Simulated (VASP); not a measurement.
# ZrVB (P4/nmm) in VASP: single point with PBE

Aim: the single point of ZrVB with PBE.

All numbers are computed with VASP 6.6.1; they aren't measurements. Logs are shortened: lines on timing, memory, paths and dates and some standing lists are left out, and cuts for length are marked.

### 1 The cell of the first run

The structure is tetragonal, space group P4/nmm (No. 129). Conventional cell: a = 3.470 Å, b = 3.470 Å, c = 6.773 Å, α = 90.00°, β = 90.00°, γ = 90.00°. V (site symmetry -4m2) has 4 B at 2.45 Å and 4 V at 2.45 Å and 4 Zr at 2.99 Å within 3.2 Å. Within 3.5 Å of Zr (site symmetry 4mm) lie 5 B at 2.55 to 2.61 Å and 4 V at 2.99 Å and 8 Zr at 3.10 to 3.47 Å. B (site symmetry 4mm) has 4 V at 2.45 Å and 5 Zr at 2.55 to 2.61 Å within 3.2 Å.

### 2 Single point, PBE

INCAR reads:

```
  ALGO = Normal
  EDIFF = 1E-6
  ENCUT = 500
  GGA = PE
  GGA_COMPAT = False
  ISIF = 2
  ISMEAR = -1
  LASPH = True
  LCHARG = False
  LREAL = False
  LWAVE = False
  NBANDS = 37
  NELM = 120
  PREC = Accurate
  SIGMA = 0.1
```

KPOINTS reads:

```
k-points
0
Gamma
  10 10 5
```

POSCAR reads:

```
ZrVB
1.0
    3.4698540000      0.0000000000      0.0000000000
    0.0000000000      3.4698540000      0.0000000000
    0.0000000000      0.0000000000      6.7725540000
V Zr B
2 2 2
Direct
    0.0000000000      0.0000000000      0.0000000000
    0.5000000000      0.5000000000      0.0000000000
    0.5000000000      0.0000000000      0.6400000000
    0.0000000000      0.5000000000      0.3600000000
    0.5000000000      0.0000000000      0.2550000000
    0.0000000000      0.5000000000      0.7450000000
```

Potentials or basis: VASP PAW PBE potentials, release 64 (V_sv, Zr_sv, B).

The run is started by

```console
cat potpaw_PBE.64/V_sv/POTCAR potpaw_PBE.64/Zr_sv/POTCAR potpaw_PBE.64/B/POTCAR > POTCAR
mpirun -np 1 vasp_std > vasp.out
```

OUTCAR:

```text
EDIFF = 1E-6
   ENCUT = 500
   GGA = PE
   ISIF = 2
   ISMEAR = -1
   LASPH = True
   LREAL = False
   NELM = 120
   PREC = Accurate

 ion  position               nearest neighbor table
   1  0.000  0.000  0.000-   5 2.45   6 2.45   6 2.45   5 2.45   2 2.45   2 2.45   2 2.45   2 2.45
                             3 2.99   3 2.99   4 2.99   4 2.99
   2  0.500  0.500  0.000-   5 2.45   6 2.45   5 2.45   6 2.45   1 2.45   1 2.45   1 2.45   1 2.45
                             3 2.99   4 2.99   3 2.99   4 2.99
   3  0.500  0.000  0.640-   6 2.55   6 2.55   6 2.55   6 2.55   5 2.61   1 2.99   1 2.99   2 2.99
                             2 2.99   4 3.10   4 3.10   4 3.10   4 3.10
   4  0.000  0.500  0.360-   5 2.55   5 2.55   5 2.55   5 2.55   6 2.61   1 2.99   2 2.99   2 2.99
                             1 2.99   3 3.10   3 3.10   3 3.10   3 3.10
   5  0.500  0.000  0.255-   1 2.45   2 2.45   2 2.45   1 2.45   4 2.55   4 2.55   4 2.55   4 2.55
                             3 2.61
   6  0.000  0.500  0.745-   1 2.45   2 2.45   1 2.45   2 2.45   3 2.55   3 2.55   3 2.55   3 2.55
                             4 2.61

  LATTYP: Found a simple tetragonal cell.
 ALAT       =     3.4698540000
 C/A-ratio  =     1.9518267916

  Lattice vectors:

 A1 = (   3.4698540000,   0.0000000000,   0.0000000000)
 A2 = (   0.0000000000,   3.4698540000,   0.0000000000)
 A3 = (   0.0000000000,   0.0000000000,   6.7725540000)

Analysis of symmetry for initial positions (statically):
=====================================================================
 Subroutine PRICEL returns:
 Original cell was already a primitive cell.

 Routine SETGRP: Setting up the symmetry group for a
 simple tetragonal supercell.

 Subroutine GETGRP returns: Found 16 space group operations
 (whereof  8 operations were pure point group operations)
 out of a pool of 16 trial point group operations.

The static configuration has the point symmetry D_2d.
 The point group associated with its full space group is D_4h.

Analysis of symmetry for dynamics (positions and initial velocities):
=====================================================================
 Subroutine PRICEL returns:
 Original cell was already a primitive cell.

 Routine SETGRP: Setting up the symmetry group for a
 simple tetragonal supercell.

 Subroutine GETGRP returns: Found 16 space group operations
 (whereof  8 operations were pure point group operations)
 out of a pool of 16 trial point group operations.

The dynamic configuration has the point symmetry D_2d.
 The point group associated with its full space group is D_4h.

 Subroutine INISYM returns: Found 16 space group operations
 (whereof  8 operations are pure point group operations),
 and found     1 'primitive' translations

----------------------------------------------------------------------------------------

                                     Primitive cell

  volume of cell :      81.5408

  direct lattice vectors                    reciprocal lattice vectors
     3.469854000  0.000000000  0.000000000     0.288196564  0.000000000  0.000000000
     0.000000000  3.469854000  0.000000000     0.000000000  0.288196564  0.000000000
     0.000000000  0.000000000  6.772554000     0.000000000  0.000000000  0.147654784

  length of vectors
     3.469854000  3.469854000  6.772554000     0.288196564  0.288196564  0.147654784

  position of ions in fractional coordinates (direct lattice)
     0.000000000  0.000000000  0.000000000
     0.500000000  0.500000000  0.000000000
     0.500000000  0.000000000  0.640000000
     0.000000000  0.500000000  0.360000000
     0.500000000  0.000000000  0.255000000
     0.000000000  0.500000000  0.745000000

  ion indices of the primitive-cell ions
   primitive index   ion index
                 1           1
                 2           2
                 3           3
                 4           4
                 5           5
                 6           6

----------------------------------------------------------------------------------------

 KPOINTS: k-points

Automatic generation of k-mesh.
 Grid dimensions read from file:
 generate k-points for:   10   10    5

 Generating k-lattice:

  Cartesian coordinates                     Fractional coordinates (reciprocal lattice)
     0.028819656  0.000000000  0.000000000     0.100000000  0.000000000  0.000000000
     0.000000000  0.028819656  0.000000000     0.000000000  0.100000000  0.000000000
     0.000000000  0.000000000  0.029530957     0.000000000  0.000000000  0.200000000

  Length of vectors
     0.028819656  0.028819656  0.029530957

  Shift w.r.t. Gamma in fractional coordinates (k-lattice)
     0.000000000  0.000000000  0.000000000

 Subroutine IBZKPT returns following result:
 ===========================================

 Found     63 irreducible k-points:

 Following reciprocal coordinates:
            Coordinates               Weight
  0.000000  0.000000  0.000000      1.000000
  0.100000  0.000000  0.000000      4.000000
  0.200000  0.000000  0.000000      4.000000
  0.300000  0.000000  0.000000      4.000000
  0.400000  0.000000  0.000000      4.000000
  0.500000  0.000000  0.000000      2.000000
[... 16 lines left out ...]
  0.100000  0.000000  0.200000      8.000000
  0.200000  0.000000  0.200000      8.000000
 [... further k-points ...]
   k-points           NKPTS =     63   k-points in BZ     NKDIM =     63   number of bands    NBANDS=     37
   number of dos      NEDOS =    301   number of ions     NIONS =      6
   total plane-waves  NPLWV =  39200
   dimension x,y,z NGX =    28 NGY =   28 NGZ =   50
   dimension x,y,z NGXF=    56 NGYF=   56 NGZF=  100
   ions per type =               2   2   2
   NGX,Y,Z   is equivalent  to a cutoff of  13.42, 13.42, 12.27 a.u.
   NGXF,Y,Z  is equivalent  to a cutoff of  26.83, 26.83, 24.55 a.u.
 SYSTEM =  unknown system
   PREC   = accura    normal or accurate (medium, high low for compatibility)
   ISTART =      0    job   : 0-new  1-cont  2-samecut
   ICHARG =      2    charge: 1-file 2-atom 10-const
   ISPIN  =      1    spin polarized calculation?
   LNONCOLLINEAR =      F non collinear calculations
   LSORBIT =      F    spin-orbit coupling
   LASPH  =      T    aspherical Exc in radial PAW
   ENCUT  =  500.0 eV  36.75 Ry    6.06 a.u.   6.33  6.33 12.35*2*pi/ulx,y,z
   NELM   =    120;   NELMIN=  2; NELMDL= -5     # of ELM steps
   EDIFF  = 0.1E-05   stopping-criterion for ELM
   LREAL  =      F    real-space projection
   EDIFFG = 0.1E-04   stopping-criterion for IOM
   NSW    =      0    number of steps for IOM
   IBRION =     -1    ionic relax: 0-MD 1-quasi-New 2-CG
   NFREE  =      0    steps in history (QN), initial steepest desc. (CG)
   ISIF   =      2    stress and relaxation
   ISYM   =      2    0-nonsym 1-usesym 2-fastsym
   POTIM  = 0.5000    time-step for ionic-motion
   TEBEG  =    0.0;   TEEND  =   0.0 temperature during run
   PSTRESS=    0.0 pullay stress
   NELECT =      56.0000    total number of electrons
   NUPDOWN=      -1.0000    fix difference up-down
   EMIN   =  10.00;   EMAX   =-10.00  energy-range for DOS
   EFERMI =   0.00;   METHOD = LEGACY
   ISMEAR =    -1;   SIGMA  =   0.10  broadening in eV -4-tet -1-fermi 0-gaus
   EFERMI_NEDOS =   21; number of points for ismear=-14 and -15
   IALGO  =     38    algorithm
   IMIX   =      4    mixing-type and parameters
     AMIX     =   0.40;   BMIX     =  1.00
     AMIX_MAG =   1.60;   BMIX_MAG =  1.00
  volume/ion in A,a.u.               =      13.59        91.71
  Fermi-wavevector in a.u.,A,eV,Ry     =   1.444373  2.729468 28.384637  2.086212
  Thomas-Fermi vector in A             =   2.562675
   LORBIT       =      0    0 simple, 1 ext, 2 COOP (PROOUT), +10 PAW based schemes
   GGA     = PE    functional components
   LHFCALC =     F    Hartree Fock is set to
   AEXX    =    0.0000 exact exchange contribution
   IVDW    =     0    specifies the selected vdW correction
   LEPSILON=     F    determine dielectric tensor
   LRPA    =     F    only Hartree local field effects (RPA)
 non-spin polarized calculation
  energy-cutoff  :      500.00
  volume of cell :       81.54
 maximum number of plane-waves:      2096
 NGX is ok and might be reduce to    28

 number of electron      55.9999986 magnetization

 Free energy of the ion-electron system (eV)
  ---------------------------------------------------
  ext. energy  EPLUGINS =         0.00000000
  ---------------------------------------------------
  free energy    TOTEN  =       -51.17664829 eV

  energy without entropy =      -50.99870679  energy(sigma->0) =      -51.08767754

 E-fermi :   9.1425     XC(G=0): -12.2158

 val. band max:        9.1375350350   @ k =   0.3000   0.0000   0.4000
 cond. band min:       9.1539050311   @ k =   0.4000   0.3000   0.0000
 fundamental gap:      0.0163699961
 Fermi energy:         9.1424716650

 k-point     1 :       0.0000    0.0000    0.0000
  band No.  band energies     occupation
      1     -54.6725      2.00000
      2     -54.3654      2.00000
      3     -38.7459      2.00000
      4     -38.6051      2.00000
      5     -28.8081      2.00000
      6     -28.8081      2.00000
[... 29 lines left out ...]
     36      12.5827      0.00000
     37      12.5828      0.00000

 k-point     2 :       0.1000    0.0000    0.0000
  band No.  band energies     occupation
      1     -54.6650      2.00000
      2     -54.3728      2.00000
      3     -38.7406      2.00000
      4     -38.6068      2.00000
      5     -28.7912      2.00000
      6     -28.7881      2.00000
[... 29 lines left out ...]
     36      12.4877      0.00000
     37      12.6182      0.00000
[... 838 lines left out ...]
     36      12.3736      0.00000
     37      12.5996      0.00000

 k-point    24 :       0.2000    0.0000    0.2000
  band No.  band energies     occupation
      1     -54.6430      2.00000
      2     -54.3945      2.00000
      3     -38.7262      2.00000
      4     -38.6117      2.00000
      5     -28.7411      2.00000
      6     -28.7301      2.00000
[... 29 lines left out ...]
     36      12.4338      0.00000
     37      12.5795      0.00000

 [... further k-points ...]

------------------------ aborting loop because EDIFF is reached ----------------------------------------

  FORCE on cell =-STRESS in cart. coord.  units (eV):
  Direction    XX          YY          ZZ          XY          YZ          ZX
  --------------------------------------------------------------------------------------
  -------------------------------------------------------------------------------------
  Total       -0.1964271     -0.1964271      0.3289406      0.0000000      0.0000000      0.0000000
  in kB       -3.8595542     -3.8595542      6.4632826      0.0000000      0.0000000      0.0000000
  external PRESSURE =      -0.4186086 kB  Pullay stress =       0.0000000 kB

 VOLUME and BASIS-vectors are now :
 -----------------------------------------------------------------------------
  energy-cutoff  :      500.00
  volume of cell :       81.54
      direct lattice vectors                 reciprocal lattice vectors
     3.469854000  0.000000000  0.000000000     0.288196564  0.000000000  0.000000000
     0.000000000  3.469854000  0.000000000     0.000000000  0.288196564  0.000000000
     0.000000000  0.000000000  6.772554000     0.000000000  0.000000000  0.147654784

 POSITION                                       TOTAL-FORCE (eV/Angst)
 -----------------------------------------------------------------------------------
      0.00000      0.00000      0.00000         0.000000      0.000000      0.000000
      1.73493      1.73493      0.00000        -0.000000     -0.000000      0.000000
      1.73493      0.00000      4.33443         0.000000     -0.000000      0.733021
      0.00000      1.73493      2.43812         0.000000      0.000000     -0.733021
      1.73493      0.00000      1.72700         0.000000     -0.000000     -0.852484
      0.00000      1.73493      5.04555         0.000000     -0.000000      0.852484
 -----------------------------------------------------------------------------------
    total drift:                                0.000000      0.000000      0.000000

  FREE ENERGIE OF THE ION-ELECTRON SYSTEM (eV)
  ---------------------------------------------------
  free  energy   TOTEN  =       -51.1766482897 eV

  energy  without entropy=      -50.9987067916  energy(sigma->0) =      -51.08767754
```

It took 4.3 min on 1 thread of Intel Xeon 8481C, shared host; peak memory 0.29 GiB.

Results:

| Item | Value |
| --- | --- |
| Free energy | -51.1766 eV |
| Pressure | 0.0 GPa |
| Largest force | 0.852 eV/Å |
| Band gap on the k mesh | zero (bands 28 and 29 overlap by 1.19 eV) |

Forces on the atoms (eV/Å):
```
V    0.000  0.000  0.000
V    0.000  0.000  0.000
Zr   0.000  0.000  0.733
Zr   0.000  0.000 -0.733
B    0.000  0.000 -0.852
B    0.000  0.000  0.852
```

Stress tensor (GPa, compression positive):
```
-0.39  0.00  0.00
 0.00 -0.39  0.00
 0.00  0.00  0.65
```
